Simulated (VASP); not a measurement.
# AlCo: single point with r2SCAN+D3(BJ)

The system is AlCo.

```
Al Co
1.0
     2.81940    0.02819    0.00000
     0.02819    2.81940    0.00000
     0.00000    0.00000    2.81940
Al Co
1 1
Direct
  0.00000 0.00000 0.00000
  0.50000 0.50000 0.50000
```

* Program: VASP 6.6.1
* Task: single point
* Functional: r2SCAN
* Dispersion: D3(BJ)
* Potentials or basis: VASP PAW PBE potentials, release 64 (Al, Co)
* Cutoff: 520 eV
* k mesh: 12 × 12 × 12
* Occupations: methfessel-paxton, width 0.1 eV
* Spin: collinear spin, ferromagnetic start
* Starting moments: [0.0, 2.5] μB
* Dipole correction: no
* Further INCAR settings: ALGO = Normal; EDIFF = 1e-07; NBANDS = 17

The pressure is -2.5 GPa and the band gap on the k mesh is zero (filled and empty bands overlap). The net moment is 0.00 μB per cell. The valence electrons inside the program's atomic spheres are Al 0.85; Co 8.56 and the dispersion energy per atom is -0.211 eV.

Stress tensor (GPa, compression positive):
```
-2.52 -3.25  0.00
-3.25 -2.52  0.00
 0.00  0.00 -2.50
```

Levels at points of the mesh, in eV from the Fermi level:
Spin up:
```csv
k point,band 4,band 5,band 6,band 7,band 8,band 9
"(0.00, 0.00, 0.00)",-1.18,-1.15,-1.12,6.41,6.46,6.52
"(0.50, 0.00, 0.00)",-2.08,-2.07,-1.03,0.23,8.71,11.26
"(0.50, 0.50, 0.00)",-2.89,-1.88,-1.86,-0.22,2.59,3.76
"(0.00, 0.00, 0.50)",-2.12,-2.03,-1.04,0.23,8.73,11.22
"(0.50, 0.00, 0.50)",-3.05,-1.87,-1.87,-0.22,2.61,3.74
"(0.50, 0.50, 0.50)",-0.18,-0.18,2.16,2.31,2.49,5.16
```
Spin down:
```tsv
k point	band 2	band 3	band 4	band 5	band 6	band 7	band 8	band 9	band 10	band 11
(0.00, 0.00, 0.00)	-3.25	-3.24	-1.18	-1.15	-1.12	6.41	6.46	6.52	9.10	9.11
(0.50, 0.00, 0.00)	-7.27	-2.57	-2.08	-2.07	-1.03	0.23	8.71	11.26	11.27	12.63
(0.50, 0.50, 0.00)	-3.36	-3.22	-2.89	-1.88	-1.86	-0.22	2.59	3.76	14.09	16.59
(0.00, 0.00, 0.50)	-7.27	-2.56	-2.12	-2.03	-1.03	0.23	8.73	11.22	11.31	12.64
(0.50, 0.00, 0.50)	-3.36	-3.05	-3.05	-1.87	-1.87	-0.22	2.61	3.74	14.05	16.69
(0.50, 0.50, 0.50)	-4.46	-4.43	-0.18	-0.18	2.16	2.31	2.49	5.16	5.44	5.56
```

It took 6.9 min on 1 thread of AMD EPYC 9R45 96-Core Processor (Zen 5) (shared host), peak memory 0.28 GiB.

Caveat: the moments typed at the start vanished in this run; the PAW data sets were made with another functional, which shifts forces and pressure a little.
